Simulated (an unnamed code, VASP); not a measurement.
# One calculation of Bi, two programs

```
Bi
1.0
     2.30709    1.33200    4.01331
    -2.30709    1.33200    4.01331
     0.00000   -2.66400    4.01331
Bi
2
Direct
  0.23389 0.23389 0.23389
  0.76611 0.76611 0.76611
```

Change from the starting cell: strain +0.015 along x and y, +0.015 along z, atoms carried along.

Alike in both runs: task single point; functional PBEsol; k mesh 12 × 12 × 12; occupations gaussian, width 0.15 eV; no spin polarisation.

```csv
,VASP,unnamed code
version,VASP 6.6.1,unnamed code
potentials or method,"VASP PAW PBE potentials, release 64 (Bi_d)","scalar-relativistic, plane waves, PAW"
plane-wave cutoff (eV),520,420
valence electrons in the cell,30,30
```

The unnamed code gave:

* gap on the k mesh at the Fermi level (eV): none
* pressure (GPa): -2.5
* traceless stress, the component that is largest in VASP (GPa): 0.31
* rms of the force components (eV/Å): 0.040

Problem. Estimate VASP's values.

Solution. gap on the k mesh at the Fermi level (eV): none; pressure (GPa): -2.5; traceless stress, the component that is largest in VASP (GPa): 0.31; rms of the force components (eV/Å): 0.036.

VASP's potentials were made for PBE, not for PBEsol. Atom by atom the forces differ by 0.003 eV/Å (rms over components). A gap of «none» marks a metal or a gap that the smearing closes.

Spin-orbit coupling is off throughout.

Cost of the runs:

- unnamed code: 14 s of wall time on 1 thread of an Arm Neoverse V1, started by `dft run input.yaml --threads 1 --pin off --max-ram 2560MiB --backend cpu --events-out ev --progress --plain --runs-dir out`.

Each run was timed once on a shared host, so it is rough. A time includes anything else that the run computed. The unnamed code was a development build.
